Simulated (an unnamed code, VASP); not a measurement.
**Two plane-wave programs on IrS**

The input INCAR:

```
SYSTEM = IrS
ALGO = Normal
EDIFF = 1E-7
ENCUT = 520
GGA = PE
ISIF = 2
ISMEAR = 0
LASPH = .TRUE.
LCHARG = .FALSE.
LREAL = .FALSE.
LWAVE = .FALSE.
NBANDS = 14
NELM = 80
PREC = Accurate
SIGMA = 0.05
```

File KPOINTS:

```
k-points
0
G
  10 10 10
  0 0 0
```

POSCAR

```
IrS
1.0
   -0.0294045749      2.6691379811      2.6602642000
    2.6652656639     -0.0154633676      2.6463229927
    2.6656321487      2.6555632586     -0.0158298524
Ir S
1 1
Direct
   -0.0151772156      0.0311563077     -0.0084663162
    0.2651772156      0.2188436923      0.2584663162
```

Input for the unnamed code:

```yaml
crystal:
  lattice:
    - [-0.0294045749, 2.6691379811, 2.6602642]
    - [2.6652656639, -0.0154633676, 2.6463229927]
    - [2.6656321487, 2.6555632586, -0.0158298524]
  atoms:
    - { symbol: Ir, position: [-0.0151772156, 0.0311563077, -0.0084663162] }
    - { symbol: S, position: [0.2651772156, 0.2188436923, 0.2584663162] }
basis:
  ecutwfc: 420
  ecutrho_ratio: 4
kpoints:
  mp_grid: { grid: [10, 10, 10] }
hamiltonian:
  xc: pbe
scf:
  occupations: { method: gaussian, width: 0.05 }
output:
  forces: true
  stress: true
  eigenvalues: true
```

Change from the starting cell: all atoms moved at random (sigma 0.1 Å), cell strained at random (1 %).

Alike in both runs: task single point; functional PBE; k mesh 10 × 10 × 10; occupations gaussian, width 0.05 eV; no spin polarisation.

|  | VASP | unnamed code |
| --- | --- | --- |
| version | VASP 6.6.1 | unnamed code |
| potentials or method | VASP PAW PBE potentials, release 64 (Ir, S), cutoff 520 eV | scalar-relativistic, plane waves, PAW |
| valence electrons in the cell | 15 | 23 |

|  | VASP | unnamed code | unnamed code less VASP |
| --- | --- | --- | --- |
| gap on the k mesh at the Fermi level (eV) | none | none | - |
| pressure (GPa) | -2.7 | -3.2 | -0.48 |
| traceless stress, the component that is largest in VASP (GPa) | 3.83 | 3.56 | -0.273 |
| rms of the force components (eV/Å) | 0.815 | 0.788 | -0.0269 |

Atom by atom the forces differ by 0.027 eV/Å (rms over components). A gap of «none» marks a metal or a gap that the smearing closes. VASP's potentials hold 15 valence electrons a cell and the unnamed code's 23, so a difference there can come from the potentials and not from the codes.

Neither program's run includes spin-orbit coupling.

Time and hardware:

- unnamed code: 11 s of wall time on 2 threads of an Arm Neoverse V2, started by `dft run input.yaml --threads 2 --pin off --max-ram 2662MiB --backend cpu --events-out ev --progress --plain --runs-dir out`.

Each time is that of a single run on a shared host, so it is rough. A time includes anything else that the run computed. The unnamed code was a development build. These times show the scale of the cost.
